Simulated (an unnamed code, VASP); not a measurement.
**One calculation of NaPtI3, two programs**

```
Na Pt I
1.0
     7.66280    0.00000    0.00000
     0.00000    7.66280    0.00000
     0.00000    0.00000    5.65719
Na Pt I
2 2 6
Direct
  0.00000 0.50000 0.50000
  0.50000 0.00000 0.50000
  0.50000 0.50000 0.00000
  0.00000 0.00000 0.00000
  0.81364 0.31364 0.00000
  0.68636 0.81364 0.00000
  0.50000 0.50000 0.50000
  0.18636 0.68636 0.00000
  0.31364 0.18636 0.00000
  0.00000 0.00000 0.50000
```

Alike in both runs: functional PBE; k mesh 6 × 6 × 8; occupations gaussian, width 0.1 eV; no spin polarisation.

The unnamed code relaxed the structure, and its values are those at the end. VASP's run is a single point on that final structure, the one shown.

|  | VASP | unnamed code |
| --- | --- | --- |
| version | VASP 6.6.1 | unnamed code |
| potentials or method | VASP PAW PBE potentials, release 64 (Na_pv, Pt, I) | scalar-relativistic, plane waves, PAW |
| plane-wave cutoff (eV) | 520 | 420 |
| valence electrons in the cell | 76 | 156 |

```csv
,VASP,unnamed code,unnamed code less VASP
gap on the k mesh at the Fermi level (eV),none,none,-
pressure (GPa),-0.1,0.0,+0.08
rms of the force components (eV/Å),0.003,0.000,-0.0030
```

A gap of «none» marks a metal or a gap that the smearing closes. VASP's potentials hold 76 valence electrons a cell and the unnamed code's 156, so a difference there can come from the potentials and not from the codes.

Spin-orbit coupling is off throughout.

Time and hardware:

|  | unnamed code | VASP |
| --- | --- | --- |
| wall time | 31 min | not given |
| run on | 1 thread | 1 core |
| processor | Intel Xeon at 2.5 GHz (Skylake/Cascade Lake) | Intel Xeon 8259CL |
| launch command | `dft run input.yaml --threads 1 --pin off --max-ram 2560MiB --backend cpu --events-out ev --progress --plain --runs-dir out` | `mpirun -np 1 vasp_std > vasp.out` |

Each run was timed once on a shared host, so it is rough. The unnamed code's time covers its whole relaxation, of 8 steps. The unnamed code was a development build.
